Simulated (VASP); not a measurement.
Set up this calculation in VASP 6.6.1, as the native input.

| Item | Value |
| --- | --- |
| Task | single point |
| Functional | PBE |
| Potentials or basis | VASP PAW PBE potentials, release 64 (Ni, Al) |
| Cutoff | 520 eV |
| k mesh | 14 × 10 × 1 |
| Occupations | methfessel-paxton, width 0.1 eV |
| Spin | no spin polarisation |
| Dipole correction | yes |
| Further INCAR settings | ALGO = Normal; EDIFF = 1e-06; NBANDS = 36; NELMDL = -8 |

The structure of AlNi lies in POSCAR:

```
AlNi
1.0
    2.8600000000      0.0000000000      0.0000000000
    0.0000000000      4.0446508000      0.0000000000
    0.0000000000      0.0000000000     20.0670000000
Ni Al
4 4
Direct
    0.0000000000      0.0000000000      0.3507227706
    0.0000000000      0.5000000000      0.4504839797
    0.0000000000      0.0000000000      0.5495161989
    0.0000000000      0.5000000000      0.6492771882
    0.5000000000      0.5000000000      0.3411824052
    0.5000000000      0.0000000000      0.4476761552
    0.5000000000      0.5000000000      0.5523237572
    0.5000000000      0.0000000000      0.6588175450
```

These files were run (other wordings do the same):

INCAR

```
PREC = Accurate
ENCUT = 520
EDIFF = 1E-6
ISMEAR = 1
SIGMA = 0.1
LREAL = F
LASPH = T
NELM = 120
ALGO = Normal
ISIF = 2
LWAVE = F
LCHARG = F
LDIPOL = T
IDIPOL = 3
DIPOL = 0.5 0.5 0.500
GGA = PE
NBANDS = 36
GGA_COMPAT = F
NELMDL = -8
```

KPOINTS

```
regular mesh
0
Gamma
  14 10 1
```

Potentials or basis: VASP PAW PBE potentials, release 64 (Ni, Al).

Launch:

```sh
$ cat potpaw_PBE.64/Ni/POTCAR potpaw_PBE.64/Al/POTCAR > POTCAR
$ mpirun -np 1 vasp_std > vasp.out
```

It gave:

The largest force is 0.015 eV/Å and the band gap on the k mesh is zero (bands 26 and 27 overlap by 1.28 eV).

It took 22 min on 1 thread of Oxide Virtual Turin-like Processor (shared host), peak memory 0.47 GiB.
